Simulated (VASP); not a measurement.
# CuO (C2/c) in VASP: notebook

The runs below take CuO through single point, with HSE06, PBE.

All numbers are computed with VASP 6.6.1; they aren't measurements. Logs are shortened: lines on timing, memory, paths and dates and some standing lists are left out, and cuts for length are marked.

### 1 The cell of the first run

Symmetry: C2/c, No. 15, monoclinic system. Conventional cell: a = 4.684 Å, b = 3.423 Å, c = 5.129 Å, α = 90.00°, β = 99.54°, γ = 90.00°. Cu (site symmetry -1) has 4 O at 1.95 to 1.96 Å within 2.6 Å. O (site symmetry 2) has 6 Cu at 1.95 to 2.78 Å and 6 O at 2.62 to 2.90 Å within 3.0 Å.

### 2 Single point, HSE06

POSCAR reads:

```
CuO
1.0
    2.3418500000     -1.7113000000      0.0000000000
    2.3418500000      1.7113000000      0.0000000000
   -0.8500274268      0.0000000000      5.0578693947
Cu O
2 2
Direct
    0.5000000000      0.0000000000      0.5000000000
    0.0000000000      0.5000000000      0.0000000000
    0.4184000000      0.5816000000      0.7500000000
    0.5816000000      0.4184000000      0.2500000000
```

INCAR.step1 reads:

```
SYSTEM = CuO
  PREC = Accurate
  ENCUT = 520
  EDIFF = 1E-5
  ISMEAR = -1
  SIGMA = 0.05
  LREAL = .FALSE.
  LASPH = .TRUE.
  NELM = 80
  ALGO = Normal
  ISIF = 2
  LWAVE = .TRUE.
  LCHARG = .FALSE.
  GGA = PE
  NBANDS = 25
  KPAR = 4
```

INCAR.step2 reads:

```
SYSTEM = CuO
  PREC = Accurate
  ENCUT = 520
  EDIFF = 1E-6
  ISMEAR = -1
  SIGMA = 0.05
  LREAL = .FALSE.
  LASPH = .TRUE.
  NELM = 80
  ALGO = Normal
  ISIF = 2
  LWAVE = .FALSE.
  LCHARG = .FALSE.
  GGA = PE
  LHFCALC = .TRUE.
  HFSCREEN = 0.2079
  PRECFOCK = Normal
  ISTART = 1
  NBANDS = 25
  KPAR = 4
```

KPOINTS reads:

```
regular mesh
0
G
  6 6 4
  0 0 0
```

Potentials or basis: VASP PAW PBE potentials, release 64 (Cu, O).

Command:

```bash
$ cat potpaw_PBE.64/Cu/POTCAR potpaw_PBE.64/O/POTCAR > POTCAR
$ cp INCAR.step1 INCAR
$ mpirun -np 4 vasp_std > vasp.out
$ cp INCAR.step2 INCAR
$ mpirun -np 4 vasp_std > vasp.out
```

OUTCAR:

```text
SYSTEM = CuO
   PREC = Accurate
   ENCUT = 520
   EDIFF = 1E-6
   ISMEAR = -1
   LREAL = .FALSE.
   LASPH = .TRUE.
   NELM = 80
   ISIF = 2
   GGA = PE
   LHFCALC = .TRUE.
   HFSCREEN = 0.2079
   PRECFOCK = Normal
   ISTART = 1

 ion  position               nearest neighbor table
   1  0.500  0.000  0.500-   3 1.95   4 1.95   4 1.96   3 1.96
   2  0.000  0.500  0.000-   4 1.95   3 1.95   4 1.96   3 1.96
   3  0.418  0.582  0.750-   2 1.95   1 1.95   2 1.96   1 1.96
   4  0.582  0.418  0.250-   1 1.95   2 1.95   2 1.96   1 1.96

  LATTYP: Found a base centered monoclinic cell.
 ALAT       =     4.6837000000
 B/A-ratio  =     0.7307470589
 C/A-ratio  =     1.0950317057
 COS(beta)  =    -0.1657361228

  Lattice vectors:

 A1 = (   2.3418500000,  -1.7113000000,   0.0000000000)
 A2 = (   2.3418500000,   1.7113000000,   0.0000000000)
 A3 = (  -0.8500274268,   0.0000000000,   5.0578693947)

Analysis of symmetry for initial positions (statically):
=====================================================================
 Subroutine PRICEL returns:
 Original cell was already a primitive cell.

 Routine SETGRP: Setting up the symmetry group for a
 base centered monoclinic supercell.

 Subroutine GETGRP returns: Found  4 space group operations
 (whereof  2 operations were pure point group operations)
 out of a pool of  4 trial point group operations.

The static configuration has the point symmetry S_2 .
 The point group associated with its full space group is C_2h.

Analysis of symmetry for dynamics (positions and initial velocities):
=====================================================================
 Subroutine PRICEL returns:
 Original cell was already a primitive cell.

 Routine SETGRP: Setting up the symmetry group for a
 base centered monoclinic supercell.

 Subroutine GETGRP returns: Found  4 space group operations
 (whereof  2 operations were pure point group operations)
 out of a pool of  4 trial point group operations.

The dynamic configuration has the point symmetry S_2 .
 The point group associated with its full space group is C_2h.

 Subroutine INISYM returns: Found  4 space group operations
 (whereof  2 operations are pure point group operations),
 and found     1 'primitive' translations

----------------------------------------------------------------------------------------

                                     Primitive cell

  volume of cell :      40.5399

  direct lattice vectors                    reciprocal lattice vectors
     2.341850000 -1.711300000  0.000000000     0.213506416 -0.292175539  0.035881968
     2.341850000  1.711300000  0.000000000     0.213506416  0.292175539  0.035881968
    -0.850027427  0.000000000  5.057869395     0.000000000  0.000000000  0.197711709

  length of vectors
     2.900484289  2.900484289  5.128800000     0.363646877  0.363646877  0.197711709

  position of ions in fractional coordinates (direct lattice)
     0.500000000  0.000000000  0.500000000
     0.000000000  0.500000000  0.000000000
     0.418400000  0.581600000  0.750000000
     0.581600000  0.418400000  0.250000000

  ion indices of the primitive-cell ions
   primitive index   ion index
                 1           1
                 2           2
                 3           3
                 4           4

----------------------------------------------------------------------------------------

 KPOINTS: regular mesh

Automatic generation of k-mesh.
 Grid dimensions read from file:
 generate k-points for:    6    6    4

 Generating k-lattice:

  Cartesian coordinates                     Fractional coordinates (reciprocal lattice)
     0.035584403 -0.048695923  0.005980328     0.166666667  0.000000000 -0.000000000
     0.035584403  0.048695923  0.005980328     0.000000000  0.166666667 -0.000000000
     0.000000000  0.000000000  0.049427927     0.000000000  0.000000000  0.250000000

  Length of vectors
     0.060607813  0.060607813  0.049427927

  Shift w.r.t. Gamma in fractional coordinates (k-lattice)
     0.000000000  0.000000000  0.000000000

 Subroutine IBZKPT returns following result:
 ===========================================

 Found     47 irreducible k-points:

 Following reciprocal coordinates:
            Coordinates               Weight
  0.000000  0.000000  0.000000      1.000000
  0.166667 -0.000000  0.000000      4.000000
  0.333333 -0.000000  0.000000      4.000000
  0.500000 -0.000000 -0.000000      2.000000
  0.166667  0.166667  0.000000      2.000000
  0.333333  0.166667 -0.000000      4.000000
[... 16 lines left out ...]
 -0.333333  0.166667  0.250000      4.000000
 -0.166667  0.166667  0.250000      4.000000
 [... further k-points ...]
   k-points           NKPTS =     47   k-points in BZ     NKDIM =    144   number of bands    NBANDS=     25
   number of dos      NEDOS =    301   number of ions     NIONS =      4
   total plane-waves  NPLWV =  23040
   dimension x,y,z NGX =    24 NGY =   24 NGZ =   40
   dimension x,y,z NGXF=    48 NGYF=   48 NGZF=   80
   ions per type =               2   2
   NGX,Y,Z   is equivalent  to a cutoff of  13.76, 13.76, 12.97 a.u.
   NGXF,Y,Z  is equivalent  to a cutoff of  27.51, 27.51, 25.93 a.u.
 SYSTEM =  CuO
   PREC   = accura    normal or accurate (medium, high low for compatibility)
   ISTART =      1    job   : 0-new  1-cont  2-samecut
   ICHARG =      0    charge: 1-file 2-atom 10-const
   ISPIN  =      1    spin polarized calculation?
   LNONCOLLINEAR =      F non collinear calculations
   LSORBIT =      F    spin-orbit coupling
   LASPH  =      T    aspherical Exc in radial PAW
   ENCUT  =  520.0 eV  38.22 Ry    6.18 a.u.   5.39  5.39  9.54*2*pi/ulx,y,z
   NELM   =     80;   NELMIN=  2; NELMDL=  0     # of ELM steps
   EDIFF  = 0.1E-05   stopping-criterion for ELM
   LREAL  =      F    real-space projection
   EDIFFG = 0.1E-04   stopping-criterion for IOM
   NSW    =      0    number of steps for IOM
   IBRION =     -1    ionic relax: 0-MD 1-quasi-New 2-CG
   NFREE  =      0    steps in history (QN), initial steepest desc. (CG)
   ISIF   =      2    stress and relaxation
   ISYM   =      3    0-nonsym 1-usesym 2-fastsym
   POTIM  = 0.5000    time-step for ionic-motion
   TEBEG  =    0.0;   TEEND  =   0.0 temperature during run
   PSTRESS=    0.0 pullay stress
   NELECT =      34.0000    total number of electrons
   NUPDOWN=      -1.0000    fix difference up-down
   EMIN   =  10.00;   EMAX   =-10.00  energy-range for DOS
   EFERMI =   0.00;   METHOD = LEGACY
   ISMEAR =    -1;   SIGMA  =   0.05  broadening in eV -4-tet -1-fermi 0-gaus
   EFERMI_NEDOS =   21; number of points for ismear=-14 and -15
   IALGO  =     38    algorithm
   IMIX   =      1    mixing-type and parameters
     AMIX     =   0.40;   BMIX     =  1.00
     AMIX_MAG =   1.60;   BMIX_MAG =  1.00
  volume/ion in A,a.u.               =      10.13        68.39
  Fermi-wavevector in a.u.,A,eV,Ry     =   1.543856  2.917465 32.429379  2.383492
  Thomas-Fermi vector in A             =   2.649460
   LORBIT       =      0    0 simple, 1 ext, 2 COOP (PROOUT), +10 PAW based schemes
   GGA     = PE    functional components
   LHFCALC =     T    Hartree Fock is set to
   PRECFOCK=normal    Normal, Fast or Accurate (Low or Medium for compatibility)
   ENCUT4O =  -1.0   cutoff for four orbital integrals eV
   NKREDX  =     1    reduce k-point grid by
   NKREDY  =     1    reduce k-point grid by
   NKREDZ  =     1    reduce k-point grid by
   AEXX    =    0.2500 exact exchange contribution
   HFSCREEN=    0.2079 screening length (either q_TF or 0.3 A-1)
   HFSCREENC=   0.2079 screening length for correlation (either q_TF or 0.3 A-1)
   ENCUTFOCK=  -1.0 apply spherical cutoff to Coloumb kernel
   IVDW    =     0    specifies the selected vdW correction
   LEPSILON=     F    determine dielectric tensor
   LRPA    =     F    only Hartree local field effects (RPA)
 non-spin polarized calculation
  energy-cutoff  :      520.00
  volume of cell :       40.54
 maximum number of plane-waves:      1129
 NGX is ok and might be reduce to    24

 number of electron      34.0000001 magnetization

 Free energy of the ion-electron system (eV)
  ---------------------------------------------------
  ext. energy  EPLUGINS =         0.00000000
  ---------------------------------------------------
  free energy    TOTEN  =       -22.87174169 eV

  energy without entropy =      -22.85897764  energy(sigma->0) =      -22.86535967

 E-fermi :   5.2545     XC(G=0):  -9.7087

 val. band max:        5.2271319026   @ k =  -0.3333   0.0000   0.2500
 cond. band min:       5.2789502733   @ k =   0.3333   0.3333   0.2500
 fundamental gap:      0.0518183707
 Fermi energy:         5.2544754934

 k-point     1 :       0.0000    0.0000    0.0000
  band No.  band energies     occupation
      1     -17.0000      2.00000
      2     -15.6150      2.00000
      3      -4.0703      2.00000
      4      -1.3678      2.00000
      5      -1.0495      2.00000
      6       0.3716      2.00000
[... 17 lines left out ...]
     24      22.9503      0.00000
     25      23.1813      0.00000

 k-point     2 :       0.1667   -0.0000    0.0000
  band No.  band energies     occupation
      1     -16.8126      2.00000
      2     -15.5567      2.00000
      3      -3.7652      2.00000
      4      -1.4248      2.00000
      5      -1.0888      2.00000
      6      -0.5666      2.00000
[... 17 lines left out ...]
     24      22.0130      0.00000
     25      23.3301      0.00000

 k-point     3 :       0.3333   -0.0000    0.0000
  band No.  band energies     occupation
      1     -16.4061      2.00000
      2     -15.4381      2.00000
      3      -3.1455      2.00000
      4      -2.3023      2.00000
      5      -1.5903      2.00000
      6      -0.9600      2.00000
[... 17 lines left out ...]
     24      20.2793      0.00000
     25      22.6202      0.00000

 k-point     4 :       0.5000   -0.0000   -0.0000
  band No.  band energies     occupation
      1     -16.1828      2.00000
      2     -15.3786      2.00000
      3      -3.0293      2.00000
      4      -2.8394      2.00000
      5      -1.6391      2.00000
      6      -0.8936      2.00000
[... 17 lines left out ...]
     24      19.5448      0.00000
     25      22.2366      0.00000

 k-point     5 :       0.1667    0.1667    0.0000
  band No.  band energies     occupation
      1     -16.6991      2.00000
      2     -15.5383      2.00000
      3      -3.5461      2.00000
      4      -1.3074      2.00000
      5      -1.0754      2.00000
      6      -0.4145      2.00000
[... 17 lines left out ...]
     24      22.0814      0.00000
     25      22.8539      0.00000

 k-point     6 :       0.3333    0.1667   -0.0000
  band No.  band energies     occupation
      1     -16.3319      2.00000
      2     -15.4398      2.00000
      3      -2.9415      2.00000
      4      -2.0994      2.00000
      5      -1.3015      2.00000
      6      -0.9959      2.00000
[... 17 lines left out ...]
     24      20.7637      0.00000
     25      22.3201      0.00000
[... 393 lines left out ...]
 k-point    21 :       0.3333    0.1667    0.2500
  band No.  band energies     occupation
      1     -16.1730      2.00000
      2     -15.6285      2.00000
      3      -2.8021      2.00000
      4      -2.0939      2.00000
      5      -1.3050      2.00000
      6      -1.0971      2.00000
[... 17 lines left out ...]
     24      20.8751      0.00000
     25      21.4997      0.00000

 k-point    22 :       0.5000    0.1667    0.2500
  band No.  band energies     occupation
      1     -15.9556      2.00000
      2     -15.4840      2.00000
      3      -2.9577      2.00000
      4      -2.2178      2.00000
      5      -1.5765      2.00000
      6      -1.3807      2.00000
[... 17 lines left out ...]
     24      19.6556      0.00000
     25      21.4319      0.00000

 k-point    23 :      -0.3333    0.1667    0.2500
  band No.  band energies     occupation
      1     -16.0904      2.00000
      2     -15.5103      2.00000
      3      -2.6310      2.00000
      4      -2.0995      2.00000
      5      -1.6502      2.00000
      6      -1.4145      2.00000
[... 17 lines left out ...]
     24      19.9999      0.00000
     25      21.5668      0.00000

 k-point    24 :      -0.1667    0.1667    0.2500
  band No.  band energies     occupation
      1     -16.4362      2.00000
      2     -15.6605      2.00000
      3      -2.9861      2.00000
      4      -1.6370      2.00000
      5      -1.3037      2.00000
      6      -1.0933      2.00000
[... 17 lines left out ...]
     24      21.2689      0.00000
     25      21.5703      0.00000

 [... further k-points ...]

------------------------ aborting loop because EDIFF is reached ----------------------------------------

  FORCE on cell =-STRESS in cart. coord.  units (eV):
  Direction    XX          YY          ZZ          XY          YZ          ZX
  --------------------------------------------------------------------------------------
  -------------------------------------------------------------------------------------
  Total        0.3103003      0.4722829     -0.2457752      0.0000000      0.0000000     -0.2180755
  in kB       12.2633748     18.6650855     -9.7132788      0.0000000      0.0000000     -8.6185593
  external PRESSURE =       7.0717271 kB  Pullay stress =       0.0000000 kB

 VOLUME and BASIS-vectors are now :
 -----------------------------------------------------------------------------
  energy-cutoff  :      520.00
  volume of cell :       40.54
      direct lattice vectors                 reciprocal lattice vectors
     2.341850000 -1.711300000  0.000000000     0.213506416 -0.292175539  0.035881968
     2.341850000  1.711300000  0.000000000     0.213506416  0.292175539  0.035881968
    -0.850027427  0.000000000  5.057869395     0.000000000  0.000000000  0.197711709

 POSITION                                       TOTAL-FORCE (eV/Angst)
 -----------------------------------------------------------------------------------
      0.74591     -0.85565      2.52893         0.000000     -0.000000      0.000000
      1.17092      0.85565      0.00000         0.000000     -0.000000      0.000000
      1.70433      0.27928      3.79340         0.000000     -0.262340      0.000000
      2.12934     -0.27928      1.26447        -0.000000      0.262340      0.000000
 -----------------------------------------------------------------------------------
    total drift:                               -0.000004     -0.000003     -0.000007

  FREE ENERGIE OF THE ION-ELECTRON SYSTEM (eV)
  ---------------------------------------------------
  free  energy   TOTEN  =       -22.8717416943 eV

  energy  without entropy=      -22.8589776381  energy(sigma->0) =      -22.86535967
```

Run time: 30 min. Hardware: 4 MPI ranks of Intel Xeon 6975P-C (Granite Rapids), shared host; peak memory 0.3 GiB.

What came out:

| Property | Result |
| --- | --- |
| Free energy | -22.8717 eV |
| Pressure | 0.7 GPa |
| Largest force | 0.262 eV/Å |
| Band gap on the k mesh | zero (bands 17 and 18 overlap by 0.87 eV) |

Forces on the atoms (eV/Å):
```
Cu   0.000  0.000  0.000
Cu   0.000  0.000  0.000
O    0.000 -0.262  0.000
O    0.000  0.262  0.000
```

Levels at points of the mesh, in eV from the Fermi level:
```
           k point  band 15  band 16  band 17  band 18  band 19  band 20
(0.00, 0.00, 0.00)    -3.23    -3.17     0.14     1.30     2.58     7.06
(0.50, 0.00, 0.00)    -2.74    -2.57     0.08     0.47     5.94     7.52
(0.50, 0.50, 0.00)    -2.57    -2.42    -1.42     1.48     4.24     8.42
(0.00, 0.00, 0.50)    -2.60    -2.60     0.44     0.44     4.93     4.93
(0.50, 0.00, 0.50)    -3.05    -2.97    -0.38     0.99     6.15     7.93
(0.50, 0.50, 0.50)    -2.55    -2.55    -0.43    -0.43     6.21     6.21
```

Caveat: the k points lie up to 0.38 Å⁻¹ apart, too coarse for converged energies and pressures of a metal; the PAW data sets were made with another functional, which shifts forces and pressure a little.

(Continued in part 2 of 2.)

The gap in the log of VASP goes by the Fermi energy; the results here count the filled bands.